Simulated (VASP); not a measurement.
Crystal: Cu.

```xyz
1
Lattice="0.0000 1.8075 1.8075 1.8075 0.0000 1.8075 1.8075 1.8075 0.0000" Properties=species:S:1:pos:R:3 pbc="T T T"
Cu    0.0000    0.0000    0.0000
```

```yaml
Program: VASP 6.6.1
Task: relaxation of cell and atoms
Functional: PBE
Dispersion: D3(BJ)
Potentials_or_basis: VASP PAW PBE potentials, release 64 (Cu)
Cutoff: 600 eV
k_mesh: 13 × 13 × 13
Occupations: fermi-dirac, width 0.05 eV
Spin: no spin polarisation
```

At the start: pressure -6.0 GPa; volume 11.81 Å³/atom.

Q: Where does the relaxation end?

A: Over 3 steps the energy falls by 9.1 meV/atom and the volume is 11.34 Å³/atom (-4.0 %); space group Fm-3m (No. 225, to 0.1 Å) before and after.

Step by step:
```
step  energy change (eV)  largest force (eV/Å)  pressure (GPa)  volume (Å³)
   1              0.0000                0.0000           -5.97        11.81
   2             -0.0057                0.0000            4.21        11.07
   3             -0.0091                0.0000            0.01        11.34
```

Final structure:
```
Cu
1.0
     0.00000    1.78329    1.78329
     1.78329    0.00000    1.78329
     1.78329    1.78329    0.00000
Cu
1
Direct
  0.00000 0.00000 0.00000
```

Time and hardware: the PBE+D3(BJ) cell relaxation behind this needed 17 s of wall time on one MPI rank of Intel Xeon 8259CL. Launch command: `mpirun -np 1 vasp_std > vasp.out`. The host was shared with other jobs, which can slow a run.
